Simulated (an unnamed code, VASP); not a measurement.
Ir: VASP beside the unnamed code

INCAR

```
PREC = Accurate ; ENCUT = 560
EDIFF = 1E-6 ; ISMEAR = 0
SIGMA = 0.15 ; LREAL = False
LASPH = True ; NELM = 120
ALGO = Normal ; ISIF = 2
LWAVE = False ; LCHARG = False
NBANDS = 14 ; GGA_COMPAT = False
```

KPOINTS

```
Automatic mesh
0
Gamma
  20 20 20
```

File POSCAR:

```
Ir
1.0
   -0.0523986665      1.9054060557      1.9054060557
    1.8530073892      0.0000000000      1.8530073892
    1.9054060557      1.9054060557     -0.0523986665
Ir
1
Direct
    0.0000000000      0.0000000000      0.0000000000
```

Input for the unnamed code:

```yaml
crystal:
  lattice:
    - [-0.0523986665, 1.9054060557, 1.9054060557]
    - [1.8530073892, 0.0, 1.8530073892]
    - [1.9054060557, 1.9054060557, -0.0523986665]
  atoms:
    - { symbol: Ir, position: [0.0, 0.0, 0.0] }
basis:
  ecutwfc: 420
kpoints:
  mp_grid: { grid: [20, 20, 20] }
hamiltonian:
  xc: lda
  pseudopotentials: { kind: paw, paw: { folder: soft_1 } }
scf:
  occupations: { method: gaussian, width: 0.15 }
output:
  forces: true
  stress: true
  eigenvalues: true
```

Change from the starting cell: engineering shear strain xz -0.0550, engineering shear strain yz +0.0000.

Alike in both runs: task single point; functional LDA; k mesh 20 × 20 × 20; occupations gaussian, width 0.15 eV; no spin polarisation.

```csv
,VASP,unnamed code
version,VASP 6.6.1,unnamed code
potentials or method,"VASP PAW LDA potentials, release 64 (Ir_sv_GW)","scalar-relativistic, plane waves, PAW"
plane-wave cutoff (eV),560,420
valence electrons in the cell,17,17
```

|  | VASP | unnamed code | unnamed code less VASP |
| --- | --- | --- | --- |
| gap on the k mesh at the Fermi level (eV) | none | none | - |
| pressure (GPa) | 1.3 | 1.7 | +0.35 |
| traceless stress, the component that is largest in VASP (GPa) | 16.75 | 16.71 | -0.047 |

The unnamed code warns that its potentials were made for another functional, while VASP's fit it. LDA's correlation is that of Perdew and Zunger in VASP and of Perdew and Wang (1992) in the unnamed code. A gap of «none» marks a metal or a gap that the smearing closes.

Spin-orbit coupling is off throughout.

Run times:

|  | VASP | unnamed code |
| --- | --- | --- |
| wall time | not given | 5.7 s |
| run on | 1 core | 1 thread |
| processor | Intel Xeon Platinum 8488C (Sapphire Rapids) | Intel Xeon 6975P-C (Granite Rapids) |
| launch command | `mpirun -np 1 vasp_std > vasp.out` | `dft run input.yaml --threads 1 --pin off --max-ram 2048MiB --backend cpu --events-out ev --progress --plain --runs-dir out` |

Each run was timed once on a host shared with other jobs, which can slow it. A time includes anything else that the run computed. The unnamed code was a development build.
